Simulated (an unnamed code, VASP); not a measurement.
## WS2: VASP beside the unnamed code

```
S W
1.0
     3.12385    0.00000    0.00000
    -1.56192    2.70533    0.00000
     0.00000    0.00000   24.97026
S W
2 1
Direct
  0.33333 0.66667 0.54581
  0.33333 0.66667 0.67534
  0.66667 0.33333 0.61312
```

Alike in both runs: task single point; functional PBEsol; dispersion D3(BJ); k mesh 12 × 12 × 1; occupations gaussian, width 0.04 eV; no spin polarisation.

```csv
,VASP,unnamed code
version,VASP 6.6.1,unnamed code
potentials or method,"VASP PAW PBE potentials, release 64 (S, W_sv), cutoff 400 eV","scalar-relativistic, plane waves, PAW"
valence electrons in the cell,26,26
```

|  | VASP | unnamed code | unnamed code less VASP |
| --- | --- | --- | --- |
| gap on the k mesh at the Fermi level (eV) | 1.79 | 1.79 | -0.001 |
| least direct gap on the mesh (eV) | 2.15 | 2.15 | -0.003 |
| rms of the force components (eV/Å) | 0.879 | 0.882 | +0.0030 |

VASP's potentials were made for PBE, not for PBEsol, and the unnamed code warns of the same on its side.

Spin-orbit coupling is off throughout.

Cost of the runs:

- unnamed code: 6.2 s of wall time on 2 threads of an Intel Xeon Platinum 8259CL (Skylake/Cascade Lake), started by `dft run input.yaml --threads 2 --pin off --max-ram 5120MiB --backend cpu --events-out ev --progress --plain --runs-dir out`.

Each run was timed once on a host shared with other jobs, which can slow it. A run may also have computed things that aren't shown. The unnamed code was a development build.
